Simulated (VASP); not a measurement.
# In2O3 (Ia-3) in VASP: relaxation of volume and atoms at fixed shape with LDA

Aim: the relaxation of volume and atoms at fixed shape of In2O3 with LDA.

Everything below comes from runs of VASP 6.6.1. Logs are shortened: lines on timing, memory, paths and dates and some standing lists are left out, and cuts for length are marked.

**1. The cell of the first run**

It takes space group Ia-3 (No. 206, cubic). Conventional cell: a = 10.117 Å, b = 10.117 Å, c = 10.117 Å, α = 90.00°, β = 90.00°, γ = 90.00°. Within 2.9 Å of In (site symmetry -3) lie 6 O at 2.16 Å. In (site symmetry 2) has 6 O at 2.13 to 2.25 Å within 2.8 Å. Within 3.0 Å of O (site symmetry 1) lie 4 In at 2.13 to 2.25 Å and 5 O at 2.80 to 2.91 Å.

**2. Relaxation of volume and atoms at fixed shape, LDA**

The input, INCAR:

```
SYSTEM = In2O3
PREC = Accurate
ENCUT = 600
EDIFF = 1E-6
ISMEAR = 0
SIGMA = 0.02
LREAL = Auto
LASPH = .TRUE.
NELM = 100
ALGO = Normal
ISIF = 8
LWAVE = .FALSE.
LCHARG = .FALSE.
IBRION = 2
NSW = 60
EDIFFG = -0.01
LUSENCCL = .FALSE.
```

The input, KPOINTS:

```
Automatic mesh
0
G
  2 2 2
  0 0 0
```

The input, POSCAR:

```
In2O3
1.0
   -5.0585000000      5.0585000000      5.0585000000
    5.0585000000     -5.0585000000      5.0585000000
    5.0585000000      5.0585000000     -5.0585000000
In O
16 24
Direct
    0.5000000000      0.5000000000      0.5000000000
    0.5000000000      0.0000000000      0.0000000000
    0.0000000000      0.5000000000      0.0000000000
    0.0000000000      0.0000000000      0.5000000000
    0.2500000000      0.7163000000      0.4663000000
    0.7500000000      0.7837000000      0.0337000000
    0.4663000000      0.2500000000      0.7163000000
    0.0337000000      0.7500000000      0.7837000000
    0.7163000000      0.4663000000      0.2500000000
    0.7837000000      0.0337000000      0.7500000000
    0.7500000000      0.2837000000      0.5337000000
    0.2500000000      0.2163000000      0.9663000000
    0.5337000000      0.7500000000      0.2837000000
    0.9663000000      0.2500000000      0.2163000000
    0.2837000000      0.5337000000      0.7500000000
    0.2163000000      0.9663000000      0.2500000000
    0.5354000000      0.7708000000      0.5470000000
    0.7238000000      0.9884000000      0.9530000000
    0.9646000000      0.5116000000      0.2354000000
    0.7762000000      0.7292000000      0.2646000000
    0.5470000000      0.5354000000      0.7708000000
    0.9530000000      0.7238000000      0.9884000000
    0.2354000000      0.9646000000      0.5116000000
    0.2646000000      0.7762000000      0.7292000000
    0.7708000000      0.5470000000      0.5354000000
    0.9884000000      0.9530000000      0.7238000000
    0.5116000000      0.2354000000      0.9646000000
    0.7292000000      0.2646000000      0.7762000000
    0.4646000000      0.2292000000      0.4530000000
    0.2762000000      0.0116000000      0.0470000000
    0.0354000000      0.4884000000      0.7646000000
    0.2238000000      0.2708000000      0.7354000000
    0.4530000000      0.4646000000      0.2292000000
    0.0470000000      0.2762000000      0.0116000000
    0.7646000000      0.0354000000      0.4884000000
    0.7354000000      0.2238000000      0.2708000000
    0.2292000000      0.4530000000      0.4646000000
    0.0116000000      0.0470000000      0.2762000000
    0.4884000000      0.7646000000      0.0354000000
    0.2708000000      0.7354000000      0.2238000000
```

Potentials or basis: VASP PAW LDA potentials, release 64 (In_d, O).

Run with:

```
> cat potpaw_LDA.64/In_d/POTCAR potpaw_LDA.64/O/POTCAR > POTCAR
> mpirun -np 1 vasp_std > vasp.out
```

OUTCAR:

```text
SYSTEM = In2O3
   PREC = Accurate
   ENCUT = 600
   EDIFF = 1E-6
   ISMEAR = 0
   LREAL = Auto
   LASPH = .TRUE.
   NELM = 100
   ISIF = 8
   IBRION = 2
   NSW = 60
   EDIFFG = -0.01

 ion  position               nearest neighbor table
   1  0.500  0.500  0.500-  17 2.16  21 2.16  25 2.16  29 2.16  33 2.16  37 2.16   5 3.34   7 3.34
                             9 3.34  11 3.34  13 3.34  15 3.34   8 3.83  10 3.83   6 3.83  12 3.83
   2  0.500  0.000  0.000-  18 2.16  30 2.16  27 2.16  39 2.16  36 2.16  24 2.16   6 3.34   8 3.34
                             9 3.34  12 3.34  14 3.34  15 3.34  13 3.83   7 3.83  10 3.83  16 3.83
   3  0.000  0.500  0.000-  22 2.16  34 2.16  31 2.16  19 2.16  28 2.16  40 2.16   5 3.34   8 3.34
                            10 3.34  11 3.34  14 3.34  16 3.34  12 3.83   9 3.83  15 3.83   6 3.83
   4  0.000  0.000  0.500-  26 2.16  38 2.16  20 2.16  32 2.16  35 2.16  23 2.16   6 3.34   7 3.34
                            10 3.34  12 3.34  13 3.34  16 3.34   5 3.83   8 3.83  14 3.83  15 3.83
   5  0.250  0.716  0.466-  23 2.13  24 2.13  19 2.19  17 2.19  37 2.25  40 2.25   1 3.34   3 3.34
                            15 3.36  14 3.36  13 3.36  16 3.36   2 3.83   4 3.83   7 3.84   8 3.84
   6  0.750  0.784  0.034-  21 2.13  22 2.13  18 2.19  20 2.19  38 2.25  39 2.25   2 3.34   4 3.34
                            16 3.36  14 3.36  15 3.36  13 3.36   3 3.83   1 3.83   7 3.84   8 3.84
   7  0.466  0.250  0.716-  27 2.13  28 2.13  23 2.19  21 2.19  29 2.25  32 2.25   1 3.34   4 3.34
                            15 3.36  16 3.36  11 3.36  12 3.36   2 3.83   3 3.83   6 3.84   9 3.84
   8  0.034  0.750  0.784-  25 2.13  26 2.13  22 2.19  24 2.19  30 2.25  31 2.25   2 3.34   3 3.34
                            15 3.36  16 3.36  11 3.36  12 3.36   4 3.83   1 3.83   9 3.84  10 3.84
   9  0.716  0.466  0.250-  19 2.13  20 2.13  27 2.19  25 2.19  33 2.25  36 2.25   1 3.34   2 3.34
[... 37 lines left out ...]
  39  0.488  0.765  0.035-  13 2.13   2 2.16  15 2.19   6 2.25
  40  0.271  0.735  0.224-  13 2.13   3 2.16  16 2.19   5 2.25

  LATTYP: Found a body centered cubic cell.
 ALAT       =    10.1170000000

  Lattice vectors:

 A1 = (  -5.0585000000,   5.0585000000,   5.0585000000)
 A2 = (   5.0585000000,  -5.0585000000,   5.0585000000)
 A3 = (   5.0585000000,   5.0585000000,  -5.0585000000)

Analysis of symmetry for initial positions (statically):
=====================================================================
 Subroutine PRICEL returns:
 Original cell was already a primitive cell.

 Routine SETGRP: Setting up the symmetry group for a
 body centered cubic supercell.

 Subroutine GETGRP returns: Found 24 space group operations
 (whereof  6 operations were pure point group operations)
 out of a pool of 48 trial point group operations.

The static configuration has the point symmetry S_6 .
 The point group associated with its full space group is T_h .

Analysis of symmetry for dynamics (positions and initial velocities):
=====================================================================
 Subroutine PRICEL returns:
 Original cell was already a primitive cell.

 Routine SETGRP: Setting up the symmetry group for a
 body centered cubic supercell.

 Subroutine GETGRP returns: Found 24 space group operations
 (whereof  6 operations were pure point group operations)
 out of a pool of 48 trial point group operations.

The dynamic configuration has the point symmetry S_6 .
 The point group associated with its full space group is T_h .

 Subroutine INISYM returns: Found 24 space group operations
 (whereof  6 operations are pure point group operations),
 and found     1 'primitive' translations

----------------------------------------------------------------------------------------

                                     Primitive cell

  volume of cell :     517.7561

  direct lattice vectors                    reciprocal lattice vectors
    -5.058500000  5.058500000  5.058500000     0.000000000  0.098843531  0.098843531
     5.058500000 -5.058500000  5.058500000     0.098843531  0.000000000  0.098843531
     5.058500000  5.058500000 -5.058500000     0.098843531  0.098843531  0.000000000

  length of vectors
     8.761579010  8.761579010  8.761579010     0.139785862  0.139785862  0.139785862

  position of ions in fractional coordinates (direct lattice)
     0.500000000  0.500000000  0.500000000
     0.500000000  0.000000000  0.000000000
     0.000000000  0.500000000  0.000000000
     0.000000000  0.000000000  0.500000000
     0.250000000  0.716300000  0.466300000
     0.750000000  0.783700000  0.033700000
[... 32 lines left out ...]
     0.488400000  0.764600000  0.035400000
     0.270800000  0.735400000  0.223800000

  ion indices of the primitive-cell ions
   primitive index   ion index
                 1           1
                 2           2
                 3           3
                 4           4
                 5           5
                 6           6
[... 32 lines left out ...]
                39          39
                40          40

----------------------------------------------------------------------------------------

 KPOINTS: Automatic mesh

Automatic generation of k-mesh.
 Grid dimensions read from file:
 generate k-points for:    2    2    2

 Generating k-lattice:

  Cartesian coordinates                     Fractional coordinates (reciprocal lattice)
     0.000000000  0.049421765  0.049421765     0.500000000  0.000000000  0.000000000
     0.049421765  0.000000000  0.049421765     0.000000000  0.500000000  0.000000000
     0.049421765  0.049421765  0.000000000     0.000000000  0.000000000  0.500000000

  Length of vectors
     0.069892931  0.069892931  0.069892931

  Shift w.r.t. Gamma in fractional coordinates (k-lattice)
     0.000000000  0.000000000  0.000000000

 Subroutine IBZKPT returns following result:
 ===========================================

 Found      3 irreducible k-points:

 Following reciprocal coordinates:
            Coordinates               Weight
  0.000000  0.000000  0.000000      1.000000
  0.500000  0.000000  0.000000      6.000000
  0.500000  0.500000  0.500000      1.000000
   k-points           NKPTS =      3   k-points in BZ     NKDIM =      3   number of bands    NBANDS=    211
   number of dos      NEDOS =    301   number of ions     NIONS =     40
   total plane-waves  NPLWV = 343000
   dimension x,y,z NGX =    70 NGY =   70 NGZ =   70
   dimension x,y,z NGXF=   140 NGYF=  140 NGZF=  140
   ions per type =              16  24
   NGX,Y,Z   is equivalent  to a cutoff of  13.28, 13.28, 13.28 a.u.
   NGXF,Y,Z  is equivalent  to a cutoff of  26.56, 26.56, 26.56 a.u.
 SYSTEM =  In2O3
   PREC   = accura    normal or accurate (medium, high low for compatibility)
   ISTART =      0    job   : 0-new  1-cont  2-samecut
   ICHARG =      2    charge: 1-file 2-atom 10-const
   ISPIN  =      1    spin polarized calculation?
   LNONCOLLINEAR =      F non collinear calculations
   LSORBIT =      F    spin-orbit coupling
   LASPH  =      T    aspherical Exc in radial PAW
   ENCUT  =  600.0 eV  44.10 Ry    6.64 a.u.  17.50 17.50 17.50*2*pi/ulx,y,z
   NELM   =    100;   NELMIN=  2; NELMDL= -5     # of ELM steps
   EDIFF  = 0.1E-05   stopping-criterion for ELM
   LREAL  =      T    real-space projection
   EDIFFG = -.1E-01   stopping-criterion for IOM
   NSW    =     60    number of steps for IOM
   IBRION =      2    ionic relax: 0-MD 1-quasi-New 2-CG
   NFREE  =      1    steps in history (QN), initial steepest desc. (CG)
   ISIF   =      8    stress and relaxation
   ISYM   =      2    0-nonsym 1-usesym 2-fastsym
   POTIM  = 0.5000    time-step for ionic-motion
   TEBEG  =    0.0;   TEEND  =   0.0 temperature during run
   PSTRESS=    0.0 pullay stress
   NELECT =     352.0000    total number of electrons
   NUPDOWN=      -1.0000    fix difference up-down
   EMIN   =  10.00;   EMAX   =-10.00  energy-range for DOS
   EFERMI =   0.00;   METHOD = LEGACY
   ISMEAR =     0;   SIGMA  =   0.02  broadening in eV -4-tet -1-fermi 0-gaus
   EFERMI_NEDOS =   21; number of points for ismear=-14 and -15
   IALGO  =     38    algorithm
   IMIX   =      4    mixing-type and parameters
     AMIX     =   0.40;   BMIX     =  1.00
     AMIX_MAG =   1.60;   BMIX_MAG =  1.00
  volume/ion in A,a.u.               =      12.94        87.35
  Fermi-wavevector in a.u.,A,eV,Ry     =   1.439508  2.720275 28.193750  2.072182
  Thomas-Fermi vector in A             =   2.558355
   LORBIT       =      0    0 simple, 1 ext, 2 COOP (PROOUT), +10 PAW based schemes
   GGA     = CA    functional components
   LHFCALC =     F    Hartree Fock is set to
   AEXX    =    0.0000 exact exchange contribution
   IVDW    =     0    specifies the selected vdW correction
   LEPSILON=     F    determine dielectric tensor
   LRPA    =     F    only Hartree local field effects (RPA)
 conjugate gradient relaxation of ions
 non-spin polarized calculation
 Gauss-broadening in eV      SIGMA  =   0.02
  energy-cutoff  :      600.00
  volume of cell :      517.76
 maximum number of plane-waves:     17357
 NGX is ok and might be reduce to    70

--------------------------------------- Ionic step        1  -------------------------------------------

 number of electron     352.0000043 magnetization

 Free energy of the ion-electron system (eV)
  ---------------------------------------------------
  ext. energy  EPLUGINS =         0.00000000
  ---------------------------------------------------
  free energy    TOTEN  =      -255.50132987 eV

  energy without entropy =     -255.50132987  energy(sigma->0) =     -255.50132987

------------------------ aborting loop because EDIFF is reached ----------------------------------------

  FORCE on cell =-STRESS in cart. coord.  units (eV):
  Direction    XX          YY          ZZ          XY          YZ          ZX
  --------------------------------------------------------------------------------------
  -------------------------------------------------------------------------------------
  Total       -9.1391495     -9.1391495     -9.1391495      0.0000000      0.0000000      0.0000000
  in kB      -28.2807621    -28.2807621    -28.2807621      0.0000000      0.0000000      0.0000000
  external PRESSURE =     -28.2807621 kB  Pullay stress =       0.0000000 kB
[... 579 lines left out ...]
--------------------------------------- Ionic step        9  -------------------------------------------

 number of electron     352.0000116 magnetization

 Free energy of the ion-electron system (eV)
  ---------------------------------------------------
  ext. energy  EPLUGINS =         0.00000000
  ---------------------------------------------------
  free energy    TOTEN  =      -255.68494652 eV

  energy without entropy =     -255.68494652  energy(sigma->0) =     -255.68494652

 E-fermi :   5.5121     XC(G=0): -11.6296

 val. band max:        5.3876679450   @ k =   0.0000   0.0000   0.0000
 cond. band min:       6.5605882528   @ k =   0.0000   0.0000   0.0000
 fundamental gap:      1.1729203078
 Fermi energy:         5.5121156572

 k-point     1 :       0.0000    0.0000    0.0000
  band No.  band energies     occupation
      1     -12.3178      2.00000
      2     -11.6448      2.00000
      3     -11.6448      2.00000
      4     -11.5683      2.00000
      5     -11.5683      2.00000
      6     -11.5683      2.00000
[... 562 lines left out ...]
    187      11.8068      0.00000
    188      11.9998      0.00000
 [bands above 188 left out]

------------------------ aborting loop because EDIFF is reached ----------------------------------------

  FORCE on cell =-STRESS in cart. coord.  units (eV):
  Direction    XX          YY          ZZ          XY          YZ          ZX
  --------------------------------------------------------------------------------------
  -------------------------------------------------------------------------------------
  Total        0.1690214      0.1690214      0.1690214     -0.0000000     -0.0000000      0.0000000
  in kB        0.5303848      0.5303848      0.5303848     -0.0000000     -0.0000000      0.0000000
  external PRESSURE =       0.5303848 kB  Pullay stress =       0.0000000 kB
[... 55 lines left out ...]
  FREE ENERGIE OF THE ION-ELECTRON SYSTEM (eV)
  ---------------------------------------------------
  free  energy   TOTEN  =      -255.6849465210 eV

  energy  without entropy=     -255.6849465210  energy(sigma->0) =     -255.68494652

 reached required accuracy - stopping structural energy minimisation
```

Run time: 11 min. Hardware: 1 × NVIDIA H100 80GB with 1 thread of AMD EPYC 7R13 (Zen 3), shared host; peak memory 1.7 GiB.

What came out:

```
Free energy                           : -255.6849 eV
Relaxed volume                        : 12.76 Å³/atom
Relaxed cell                          : a = 8.721 Å, b = 8.721 Å, c = 8.721 Å, α = 109.47°, β = 109.47°, γ = 109.47°
Space group after relaxing (to 0.1 Å) : Ia-3 (No. 206)
Energy gained by relaxing             : 4.6 meV/atom
Ionic steps                           : 9
Pressure after relaxing               : 0.1 GPa
Largest force after relaxing          : 0.009 eV/Å
Band gap on the k mesh                : 1.17 eV
```

Forces in eV/Å, atoms in the order of the input:
```
In   0.000  0.000  0.000
In   0.000  0.000  0.000
In   0.000  0.000  0.000
In   0.000  0.000  0.000
In  -0.007  0.000  0.000
In   0.007  0.000  0.000
In   0.000 -0.007  0.000
In   0.000  0.007  0.000
In   0.000  0.000 -0.007
In   0.000  0.000  0.007
In   0.007  0.000  0.000
In  -0.007  0.000  0.000
In   0.000  0.007  0.000
In   0.000 -0.007  0.000
In   0.000  0.000  0.007
In   0.000  0.000 -0.007
O    0.000  0.008  0.005
O    0.000 -0.008  0.005
O    0.000 -0.008 -0.005
O    0.000  0.008 -0.005
O    0.005  0.000  0.008
O    0.005  0.000 -0.008
O   -0.005  0.000 -0.008
O   -0.005  0.000  0.008
O    0.008  0.005  0.000
O   -0.008  0.005  0.000
O   -0.008 -0.005  0.000
O    0.008 -0.005  0.000
O    0.000 -0.008 -0.005
O    0.000  0.008 -0.005
O    0.000  0.008  0.005
O    0.000 -0.008  0.005
O   -0.005  0.000 -0.008
O   -0.005  0.000  0.008
O    0.005  0.000  0.008
O    0.005  0.000 -0.008
O   -0.008 -0.005  0.000
O    0.008 -0.005  0.000
O    0.008  0.005  0.000
O   -0.008  0.005  0.000
```

Step by step:
| step | energy change (eV) | largest force (eV/Å) | pressure (GPa) | volume (Å³) |
| --- | --- | --- | --- | --- |
| 1 | 0.0000 | 0.3667 | -2.83 | 517.76 |
| 2 | -0.0689 | 0.0739 | 3.41 | 500.82 |
| 3 | -0.1354 | 0.1986 | 0.72 | 507.74 |
| 4 | -0.1731 | 0.0792 | 0.19 | 509.70 |
| 5 | -0.1756 | 0.0816 | 0.01 | 510.33 |
| 6 | -0.1812 | 0.0412 | -0.02 | 510.65 |
| 7 | -0.1823 | 0.0404 | -0.07 | 511.01 |
| 8 | -0.1826 | 0.0308 | -0.06 | 510.90 |
| 9 | -0.1836 | 0.0091 | 0.05 | 510.58 |

Final structure:
```
In O
1.0
    -5.03501    5.03501    5.03501
     5.03501   -5.03501    5.03501
     5.03501    5.03501   -5.03501
In O
16 24
Direct
  0.50000 0.50000 0.50000
  0.50000 0.00000 0.00000
  0.00000 0.50000 0.00000
  0.00000 0.00000 0.50000
  0.25000 0.71671 0.46671
  0.75000 0.78329 0.03329
  0.46671 0.25000 0.71671
  0.03329 0.75000 0.78329
  0.71671 0.46671 0.25000
  0.78329 0.03329 0.75000
  0.75000 0.28329 0.53329
  0.25000 0.21671 0.96671
  0.53329 0.75000 0.28329
  0.96671 0.25000 0.21671
  0.28329 0.53329 0.75000
  0.21671 0.96671 0.25000
  0.53580 0.77194 0.54442
  0.72752 0.99138 0.95558
  0.96420 0.50862 0.23614
  0.77248 0.72806 0.26386
  0.54442 0.53580 0.77194
  0.95558 0.72752 0.99138
  0.23614 0.96420 0.50862
  0.26386 0.77248 0.72806
  0.77194 0.54442 0.53580
  0.99138 0.95558 0.72752
  0.50862 0.23614 0.96420
  0.72806 0.26386 0.77248
  0.46420 0.22806 0.45558
  0.27248 0.00862 0.04442
  0.03580 0.49138 0.76386
  0.22752 0.27194 0.73614
  0.45558 0.46420 0.22806
  0.04442 0.27248 0.00862
  0.76386 0.03580 0.49138
  0.73614 0.22752 0.27194
  0.22806 0.45558 0.46420
  0.00862 0.04442 0.27248
  0.49138 0.76386 0.03580
  0.27194 0.73614 0.22752
```

Caveat: the k points lie up to 0.44 Å⁻¹ apart in the final cell; spin-orbit coupling is left out, which moves the levels of the heavy elements. LDA usually gives volumes a few per cent too small.
